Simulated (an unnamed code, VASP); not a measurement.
## Si4O7: VASP beside the unnamed code

```xyz
11
Lattice="5.0281 0.0000 0.0000 0.0000 5.0281 0.0000 0.0000 0.0000 7.0089" Properties=species:S:1:pos:R:3 pbc="T T T"
Si    1.4987    1.4987    0.0000
Si    1.0153    4.0127    1.7522
Si    3.5294    3.5294    3.5044
Si    4.0127    1.0153    5.2567
O     2.0014    3.7186    3.0024
O     3.8235    4.5154    4.7547
O     3.0267    1.3095    6.5069
O     3.7186    2.0014    4.0064
O     4.5154    3.8235    2.2542
O     1.2345    0.4479    1.0368
O     0.5126    1.2045    5.7587
```

Change from the starting cell: O vacancy; atom 10 moved 1.000 of the way to it and -0.225 Å across, host rigid.

Alike in both runs: task single point; functional PBEsol; k mesh 4 × 4 × 4; occupations gaussian, width 0.05 eV; no spin polarisation.

```csv
,VASP,unnamed code
version,VASP 6.6.1,unnamed code
potentials or method,"VASP PAW PBE potentials, release 64 (Si, O)","scalar-relativistic, plane waves, PAW"
plane-wave cutoff (eV),520,420
valence electrons in the cell,58,58
```

The unnamed code gave:

| Quantity | Value |
| --- | --- |
| gap on the k mesh at the Fermi level (eV) | 2.67 |
| least direct gap on the mesh (eV) | 2.72 |
| pressure (GPa) | 1.3 |
| traceless stress, the component that is largest in VASP (GPa) | -6.15 |
| rms of the force components (eV/Å) | 1.638 |

Question: Estimate VASP's values.

Answer: gap on the k mesh at the Fermi level (eV): 2.67; least direct gap on the mesh (eV): 2.72; pressure (GPa): 1.7; traceless stress, the component that is largest in VASP (GPa): -6.28; rms of the force components (eV/Å): 1.660.

VASP's potentials were made for PBE, not for PBEsol, and the unnamed code warns of the same on its side. Atom by atom the forces differ by 0.028 eV/Å (rms over components). The functional is the same, so the differences come from potentials, cutoffs and numerics.

Cost of the runs:

|  | VASP | unnamed code |
| --- | --- | --- |
| wall time | not given | 12 s |
| run on | 1 core | 4 threads |
| processor | virtual AMD Turin | Arm Neoverse V1 |
| launch command | `mpirun -np 1 vasp_std > vasp.out` | `dft run input.yaml --threads 4 --pin off --max-ram 8192MiB --backend cpu --events-out ev --progress --plain --runs-dir out` |

Each time is that of a single run on a shared host, so it is rough. A run may also have computed things that aren't shown. The unnamed code was a development build. These times show the scale of the cost.
